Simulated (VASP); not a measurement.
Set up this calculation in VASP 6.6.1, as the native input.

```yaml
Task: single point
Functional: PBE
Potentials_or_basis: VASP PAW PBE potentials, release 64 (Si, C)
Cutoff: 600 eV
k_mesh: 16 × 16 × 16
Occupations: gaussian, width 0.02 eV
Spin: no spin polarisation
Dipole_correction: no
Further_INCAR_settings: ALGO = Normal; EDIFF = 1e-06; NBANDS = 11
```

The structure of SiC lies in POSCAR:

```
SiC
1.0
    0.0000000000      2.1677420281      2.1677420281
    2.1677420281      0.0000000000      2.1677420281
    2.1677420281      2.1677420281      0.0000000000
Si C
1 1
Direct
    0.0000000000      0.0000000000      0.0000000000
    0.2500000000      0.2500000000      0.2500000000
```

One way to write it, as run:

INCAR

```
SYSTEM = SiC
PREC = Accurate
ENCUT = 600
EDIFF = 1E-6
ISMEAR = 0
SIGMA = 0.02
LREAL = .False.
LASPH = .True.
NELM = 120
ALGO = Normal
ISIF = 2
LWAVE = .False.
LCHARG = .True.
GGA = PE
LELF = .True.
LVHAR = .True.
NBANDS = 11
GGA_COMPAT = .False.
```

KPOINTS

```
regular mesh
0
Gamma
  16 16 16
  0 0 0
```

Potentials or basis: VASP PAW PBE potentials, release 64 (Si, C).

Command:

```console
$ cat potpaw_PBE.64/Si/POTCAR potpaw_PBE.64/C/POTCAR > POTCAR
$ mpirun -np 1 vasp_std > vasp.out
```

It gave:

```
Pressure               : 6.7 GPa
Band gap on the k mesh : 1.34 eV (least direct gap 4.56 eV)
```

Caveat: the cell stands under pressure.

Wall time 18 s on 1 thread of Intel Xeon 8481C, with other jobs on the host, peak memory 0.16 GiB.
